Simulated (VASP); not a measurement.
Runs of VASP 6.6.1 on CaO. The structure is cubic, space group Fm-3m (No. 225). Conventional cell: a = 4.795 Å, b = 4.795 Å, c = 4.795 Å, α = 90.00°, β = 90.00°, γ = 90.00°. Ca (site symmetry m-3m) has 6 O at 2.40 Å within 3.2 Å. Within 3.2 Å of O (site symmetry m-3m) lie 6 Ca at 2.40 Å. 

```csv
level,potentials or basis,k mesh,gap on the mesh (eV),pressure (GPa)
LDA,"VASP PAW LDA potentials, release 64 (Ca_sv, O)",4 × 4 × 4,3.45,(a)
PBE,"VASP PAW PBE potentials, release 64 (Ca_sv, O)",18 × 18 × 18,3.63,2.9
PBE,"VASP PAW PBE potentials, release 64 (Ca_sv, O)",12 × 12 × 12,3.63,2.9
PBE,"VASP PAW PBE potentials, release 64 (Ca_sv, O)",14 × 14 × 14,3.63,2.9
```

Alike in all rows: task single point; no spin polarisation; cell as given; cutoff (eV) 600; smearing gaussian 0.01 eV.

Question: Fill in the values left out.

Answer: (a) -5.6.

Caveats: some runs use coarse meshes.

A k mesh can miss the band edges.

Wall times with 2 atoms in the input: LDA single point, 4.6 s; PBE single point (3 runs), 16 to 47 s each. They ran on one MPI rank of Intel Xeon 8481C. Launch command: `mpirun -np 1 vasp_std > vasp.out`. This isn't a like-for-like benchmark. The hosts were shared with other jobs, which can slow a run.
